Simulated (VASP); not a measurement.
AlIn2B2As, 6 atoms in the cell. Symmetry: P-6m2, No. 187, hexagonal system. Conventional cell: a = 4.027 Å, b = 4.027 Å, c = 9.385 Å, α = 90.00°, β = 90.00°, γ = 120.00°. Al (site symmetry -6m2) has 3 As at 2.32 Å within 3.1 Å. Within 3.3 Å of In (site symmetry 3m) lie 6 B at 2.44 to 3.29 Å and 1 In at 3.07 Å and 1 As at 3.16 Å. Within 2.1 Å of B (site symmetry 3m) lie 1 B at 1.60 Å. As (site symmetry -6m2) has 3 Al at 2.32 Å and 2 In at 3.16 Å within 3.2 Å. The cell was generated, and may not be a known phase.

* Program: VASP 6.6.1
* Task: single point
* Functional: PBE
* Potentials or basis: VASP PAW PBE potentials, release 64 (Al, In_d, B, As)
* Cutoff: 500 eV
* k mesh: 5 × 5 × 2
* Occupations: gaussian, width 0.2 eV
* Spin: no spin polarisation
* Dipole correction: no
* Further INCAR settings: ALGO = Normal; EDIFF = 1e-06; NBANDS = 29

Potentials or basis: VASP PAW PBE potentials, release 64 (Al, In_d, B, As).

Run with:

```bash
$ cat potpaw_PBE.64/Al/POTCAR potpaw_PBE.64/In_d/POTCAR potpaw_PBE.64/B/POTCAR potpaw_PBE.64/As/POTCAR > POTCAR
$ mpirun -np 1 vasp_std > vasp.out
```

Hardware: 1 thread of Intel Xeon 8481C, with other jobs on the host.

Problem. How long does it take, and how much memory?

Solution. Run time: 50 s on 1 thread of Intel Xeon 8481C, on a shared host, peak memory 0.25 GiB. Counts: scf iterations 15, k points 10.
